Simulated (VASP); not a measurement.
Wanted: the native input for a VASP 6.6.1 run.

| Property | Result |
| --- | --- |
| Task | single point |
| Functional | r2SCAN |
| Potentials or basis | VASP PAW PBE potentials, release 64 (In_d) |
| Cutoff | 550 eV |
| k mesh | 6 × 6 × 6 |
| Occupations | gaussian, width 0.1 eV |
| Spin | no spin polarisation |
| Dipole correction | no |
| Further INCAR settings | ALGO = Normal; EDIFF = 1e-06; NBANDS = 12 |

In:

```
In
1.0
    -1.88253    1.88253    1.88253
     1.88253   -1.88253    1.88253
     1.88253    1.88253   -1.88253
In
1
Direct
  0.00000 0.00000 0.00000
```

This isn't the form of In at room conditions, which is tetragonal.

The input as run:

POSCAR

```
In
1.0
   -1.8825252400      1.8825252400      1.8825252400
    1.8825252400     -1.8825252400      1.8825252400
    1.8825252400      1.8825252400     -1.8825252400
In
1
Direct
    0.0000000000      0.0000000000      0.0000000000
```

INCAR.step1

```
ALGO = Normal ; EDIFF = 1E-5
ENCUT = 550 ; GGA = PE
GGA_COMPAT = False ; ISMEAR = 0
LASPH = True ; LCHARG = False
LREAL = False ; LWAVE = True
NBANDS = 12 ; NELM = 120
PREC = Accurate ; SIGMA = 0.1
```

INCAR.step2

```
ALGO = Normal ; EDIFF = 1E-6
ENCUT = 550 ; GGA_COMPAT = False
ISIF = 2 ; ISMEAR = 0
ISTART = 1 ; LASPH = True
LCHARG = False ; LMIXTAU = True
LREAL = False ; LWAVE = False
METAGGA = R2SCAN ; NBANDS = 12
NELM = 120 ; PREC = Accurate
SIGMA = 0.1
```

KPOINTS

```
k-points
0
Gamma
  6 6 6
```

Potentials or basis: VASP PAW PBE potentials, release 64 (In_d).

The run is started by

```console
$ cat potpaw_PBE.64/In_d/POTCAR > POTCAR
$ cp INCAR.step1 INCAR
$ mpirun -np 1 vasp_std > vasp.out
$ cp INCAR.step2 INCAR
$ mpirun -np 1 vasp_std > vasp.out
```

Results of the run:

```yaml
Pressure: -0.9 GPa
Band_gap_on_the_k_mesh: zero (an odd number of electrons rules out a gap without spin polarisation)
```

Caveat: the k points lie up to 0.39 Å⁻¹ apart, too coarse for converged energies and pressures of a metal; the PAW data sets were made with another functional, which shifts forces and pressure a little; spin-orbit coupling is left out, which moves the levels of the heavy elements.

Wall time 18 s on 1 thread of Intel Xeon 8481C (shared host), peak memory 0.16 GiB.
